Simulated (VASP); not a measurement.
Input of a VASP 6.6.1 run:

File INCAR:

```
  ALGO = Normal
  EDIFF = 1E-6
  ENCUT = 600
  GGA = PE
  GGA_COMPAT = False
  ISIF = 2
  ISMEAR = 0
  LASPH = True
  LCHARG = False
  LREAL = False
  LWAVE = False
  NBANDS = 41
  NELM = 120
  PREC = Accurate
  SIGMA = 0.1
```

File KPOINTS:

```
k-points
0
Gamma
  4 4 6
```

Contents of POSCAR:

```
AlIn3N4
1.0
    3.6119588500     -5.1080811900      0.0000000000
    3.6119588500      5.1080811900      0.0000000000
    0.0000000000      0.0000000000      3.6119588500
Al In N
1 3 4
Direct
    0.5000000000      0.5000000000      0.5000000000
    0.5000000000      0.0000000000      0.0000000000
    0.0000000000      0.0000000000      0.5000000000
    0.0000000000      0.5000000000      0.0000000000
    0.7500000000      0.7500000000      0.0000000000
    0.7500000000      0.2500000000      0.5000000000
    0.2500000000      0.7500000000      0.5000000000
    0.2500000000      0.2500000000      0.0000000000
```

Potentials or basis: VASP PAW PBE potentials, release 64 (Al, In_d, N).

Run with:

```sh
$ cat potpaw_PBE.64/Al/POTCAR potpaw_PBE.64/In_d/POTCAR potpaw_PBE.64/N/POTCAR > POTCAR
$ mpirun -np 1 vasp_std > vasp.out
```

(1) Predict the largest force.

(2) Predict the pressure.

(3) Predict the band gap on the k mesh.

Answers

(1) 0.736 eV/Å.

(2) -25.5 GPa.

(3) 0.01 eV (least direct gap 0.20 eV).

Caveat: the cell stands under tension; the smearing spreads over this small gap; semilocal functionals underestimate gaps, and a narrow one can read as zero; spin-orbit coupling is left out, which moves the levels of the heavy elements.

The PBE single point behind this (8 atoms in its input) took 5.6 min (wall time) on one MPI rank of virtual AMD Turin. The host was shared with other jobs.
